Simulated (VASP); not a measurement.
The system is ScPt.

```
Sc Pt
1.0
     3.28943    0.00000    0.00000
     0.00000    3.28943    0.00000
     0.00000    0.00000    3.28943
Sc Pt
1 1
Cartesian
  1.6447 1.6447 1.6447
  0.0000 0.0000 0.0000
```

```yaml
Program: VASP 6.6.1
Task: relaxation of cell and atoms
Functional: PBEsol
Potentials_or_basis: VASP PAW PBE potentials, release 64 (Sc_sv, Pt)
Cutoff: 500 eV
k_mesh: 12 × 12 × 12
Occupations: gaussian, width 0.1 eV
Spin: no spin polarisation
```

At the start: pressure -3.6 GPa; volume 17.80 Å³/atom.

Problem. How do energy, volume and symmetry change on relaxing?

Solution. Over 6 steps the energy falls by 5.0 meV/atom and the volume is 17.36 Å³/atom (-2.5 %); space group Pm-3m (No. 221, to 0.1 Å) before and after.

The path:
| step | energy change (eV) | largest force (eV/Å) | pressure (GPa) | volume (Å³) |
| --- | --- | --- | --- | --- |
| 1 | 0.0000 | 0.0000 | -3.58 | 35.59 |
| 2 | 0.0087 | 0.0000 | 5.43 | 33.58 |
| 3 | -0.0100 | 0.0000 | -0.03 | 34.72 |
| 4 | -0.0100 | 0.0000 | 0.05 | 34.71 |
| 5 | -0.0100 | 0.0000 | -0.05 | 34.73 |
| 6 | -0.0100 | 0.0000 | 0.00 | 34.72 |

Final structure:
```
CELL_PARAMETERS angstrom
3.26222 0.00000 0.00000
0.00000 3.26222 0.00000
0.00000 0.00000 3.26222
ATOMIC_POSITIONS crystal
Sc 0.50000 0.50000 0.50000
Pt 0.00000 0.00000 0.00000
```

Caveat: the PAW data sets were made with another functional, which shifts forces and pressure a little.

The PBEsol cell relaxation behind this (2 atoms in its input) took 55 s (wall time) on one MPI rank of Intel Xeon 8481C. The command was `mpirun -np 1 vasp_std > vasp.out`. The host was shared with other jobs.
